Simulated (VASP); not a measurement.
Here is a VASP 6.6.1 calculation.

INCAR

```
SYSTEM = CaOsO3
PREC = Accurate ; ENCUT = 700
EDIFF = 1E-6 ; ISMEAR = 1
SIGMA = 0.1 ; LREAL = .False.
LASPH = .True. ; NELM = 120
ALGO = Normal ; ISIF = 2
LWAVE = .False. ; LCHARG = .False.
NBANDS = 30 ; GGA_COMPAT = .False.
```

KPOINTS

```
Automatic mesh
0
Gamma
  2 2 2
  0 0 0
```

The input POSCAR:

```
CaOsO3
1.0
    3.9521600000      0.0000000000      0.0000000000
    0.0000000000      3.9521600000      0.0000000000
    0.0000000000      0.0000000000      3.9521600000
Ca Os O
1 1 3
Direct
    0.0000000000      0.0000000000      0.0000000000
    0.5000000000      0.5000000000      0.5000000000
    0.5000000000      0.5000000000      0.0000000000
    0.0000000000      0.5000000000      0.5000000000
    0.5000000000      0.0000000000      0.5000000000
```

Potentials or basis: VASP PAW LDA potentials, release 64 (Ca_sv, Os_sv_GW, O).

Run with:

```sh
$ cat potpaw_LDA.64/Ca_sv/POTCAR potpaw_LDA.64/Os_sv_GW/POTCAR potpaw_LDA.64/O/POTCAR > POTCAR
$ mpirun -np 1 vasp_std > vasp.out
```

Q: Predict the band gap on the k mesh.

A: Zero (bands 22 and 23 overlap by 4.03 eV).

Q: Predict the pressure.

A: -12.1 GPa.

Caveat: the k points lie up to 0.79 Å⁻¹ apart, too coarse for converged energies and pressures of a metal; spin-orbit coupling is left out, which moves the levels of the heavy elements.

The LDA single point behind this (5 atoms in its input) took 7.6 s of wall time on one MPI rank of Intel Xeon 6975P-C (Granite Rapids). The host was shared with other jobs, which can slow a run.
